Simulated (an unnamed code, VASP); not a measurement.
## Two plane-wave programs on MoS2

```xyz
6
Lattice="3.1724 0.0000 0.0000 -1.5862 2.7474 0.0000 0.0000 0.0000 43.3800" Properties=species:S:1:pos:R:3 pbc="T T T"
Mo    0.0000    1.8316   10.8834
Mo    1.5862    0.9158   17.1166
S     1.5862    0.9158   12.4395
S     1.5862    0.9158    9.3280
S     0.0000    1.8316   18.6720
S     0.0000    1.8316   15.5605
```

Alike in both runs: task single point; functional r2SCAN; k mesh 6 × 6 × 1; no spin polarisation.

|  | VASP | unnamed code |
| --- | --- | --- |
| version | VASP 6.6.1 | unnamed code |
| potentials or method | VASP PAW PBE potentials, release 64 (Mo_sv, S) | plane waves, PAW |
| plane-wave cutoff (eV) | 440 | 500 |
| occupations | gaussian, width 0.01 eV | fixed |
| valence electrons in the cell | 52 | 52 |

```tsv
	VASP	unnamed code	unnamed code less VASP
gap on the k mesh at the Fermi level (eV)	1.33	1.32	-0.018
```

VASP's potentials were made for PBE, not for r2SCAN. The unnamed code's warnings: xc potential rough in thin density.

Cost of the runs:

- unnamed code: 7.2 s of wall time on 4 threads of an Intel Xeon Platinum 8488C (Sapphire Rapids), started by `dft run input.yaml --threads 4 --pin off --max-ram 5529MiB --backend cpu --events-out ev --progress --plain --runs-dir out`.

Each run was timed once on a host shared with other jobs, which can slow it. A run may also have computed things that aren't shown. The unnamed code was a development build.
